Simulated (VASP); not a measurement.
Input of a VASP 6.6.1 run:

Contents of INCAR:

```
SYSTEM = BN
PREC = Accurate
ENCUT = 600
EDIFF = 1E-6
ISMEAR = 0
SIGMA = 0.01
LREAL = .FALSE.
LASPH = .TRUE.
NELM = 120
ALGO = Normal
ISIF = 2
LWAVE = .FALSE.
LCHARG = .FALSE.
GGA = CA
NBANDS = 16
GGA_COMPAT = .FALSE.
```

The input KPOINTS:

```
regular mesh
0
G
  12 12 6
  0 0 0
```

POSCAR

```
BN
1.0
    2.5226838119      0.0000000000      0.0000000000
   -1.2613419059      2.1847082668      0.0000000000
    0.0000000000      0.0000000000      4.1743408214
B N
2 2
Direct
    0.3333333333      0.6666666667     -0.0567202833
    0.6666666667      0.3333333333      0.4432797167
    0.3333333333      0.6666666667      0.4307202833
    0.6666666667      0.3333333333      0.9307202833
```

Potentials or basis: VASP PAW LDA potentials, release 64 (B, N).

Run with:

```bash
$ cat potpaw_LDA.64/B/POTCAR potpaw_LDA.64/N/POTCAR > POTCAR
$ mpirun -np 1 vasp_std > vasp.out
```

Task: Estimate the pressure.

Result: 29.4 GPa.

Task: Predict the largest force.

Result: 0.816 eV/Å.

Task: Predict the band gap on the k mesh.

Result: 3.04 eV (least direct gap 4.81 eV).

Stress tensor (GPa, compression positive):
```
 9.14  0.00  0.00
 0.00  9.14  0.00
 0.00  0.00 69.88
```

Caveat: the cell differs from its parent crystal (atoms moved along the polar distortion); the stress differs along the axes, from 9 to 70 GPa. A k mesh can miss the band edges.

The LDA single point behind this (4 atoms in its input) took 40 s on one MPI rank of Intel Xeon 8259CL. The host was shared with other jobs, which can slow a run.
